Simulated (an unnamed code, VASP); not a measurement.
**Two plane-wave programs on Mg4Ge3N**

Contents of INCAR:

```
SYSTEM = Mg4Ge3N
PREC = Accurate
ENCUT = 600
EDIFF = 1E-6
ISMEAR = 0
SIGMA = 0.1
LREAL = .FALSE.
LASPH = .TRUE.
NELM = 60
ALGO = Normal
ISIF = 3
LWAVE = .FALSE.
LCHARG = .FALSE.
GGA = PE
IBRION = 2
NSW = 100
EDIFFG = -0.01
```

KPOINTS

```
Automatic mesh
0
G
  12 12 2
  0 0 0
```

The input POSCAR:

```
Mg4Ge3N
1.0
    3.2310448078      0.0000000000      0.0000000000
   -1.6155224039      2.7981668843      0.0000000000
    0.0000000000      0.0000000000     15.6001737777
Mg Ge N
4 3 1
Direct
    0.6666666667      0.3333333333      0.9338592918
    0.3333333333      0.6666666667      0.0661407082
    0.6666666667      0.3333333333      0.6393348868
    0.3333333333      0.6666666667      0.3606651132
    0.0000000000      0.0000000000      0.5000000000
    0.6666666667      0.3333333333      0.2223307923
    0.3333333333      0.6666666667      0.7776692077
    0.0000000000      0.0000000000      0.0000000000
```

Input for the unnamed code:

```yaml
crystal:
  lattice:
    - [3.2310448078, 0.0, 0.0]
    - [-1.6155224039, 2.7981668843, 0.0]
    - [0.0, 0.0, 15.6001737777]
  atoms:
    - { symbol: Mg, position: [0.6666666667, 0.3333333333, 0.9338592918] }
    - { symbol: Mg, position: [0.3333333333, 0.6666666667, 0.0661407082] }
    - { symbol: Mg, position: [0.6666666667, 0.3333333333, 0.6393348868] }
    - { symbol: Mg, position: [0.3333333333, 0.6666666667, 0.3606651132] }
    - { symbol: Ge, position: [0.0, 0.0, 0.5] }
    - { symbol: Ge, position: [0.6666666667, 0.3333333333, 0.2223307923] }
    - { symbol: Ge, position: [0.3333333333, 0.6666666667, 0.7776692077] }
    - { symbol: "N", position: [0.0, 0.0, 0.0] }
basis:
  ecutwfc: 420
kpoints:
  mp_grid: { grid: [12, 12, 2] }
hamiltonian:
  xc: pbe
scf:
  occupations: { method: gaussian, width: 0.1 }
output:
  forces: true
  stress: true
  eigenvalues: true
relax:
  adjacent_minimum: "off"
  f_tol: 0.01
  max_steps: 80
  cell: { stress_tol: 0.05 }
```

Alike in both runs: task relaxation of cell and atoms; functional PBE; k mesh 12 × 12 × 2; occupations gaussian, width 0.1 eV; no spin polarisation.

```csv
,VASP,unnamed code
version,VASP 6.6.1,unnamed code
potentials or method,"VASP PAW PBE potentials, release 64 (Mg, Ge_d, N)","scalar-relativistic, plane waves, PAW"
plane-wave cutoff (eV),600,420
valence electrons in the cell,55,87
```

The unnamed code gave:

| Property | Result |
| --- | --- |
| gap on the k mesh at the Fermi level, each at its own relaxed structure (eV) | none |
| relaxed volume (Å³/atom) | 17.48 |
| relaxed length of the cell vector where the two differ most in proportion (Å) | 15.786 |

Question: Which values does VASP return?

Answer: gap on the k mesh at the Fermi level, each at its own relaxed structure (eV): none; relaxed volume (Å³/atom): 17.43; relaxed length of the cell vector where the two differ most in proportion (Å): 15.760.

A gap of «none» marks a metal or a gap that the smearing closes. VASP's potentials hold 55 valence electrons a cell and the unnamed code's 87, so a difference there can come from the potentials and not from the codes.

Cost of the runs:

- unnamed code: 70 s of wall time on 1 thread of an Intel Xeon Platinum 8488C (Sapphire Rapids), started by `dft run input.yaml --threads 1 --pin off --max-ram 2560MiB --backend cpu --events-out ev --progress --plain --runs-dir out`.

Each time is that of a single run on a shared host, so it is rough. The unnamed code's time covers its whole relaxation, of 6 steps. The unnamed code was a development build. These times show the scale of the cost.
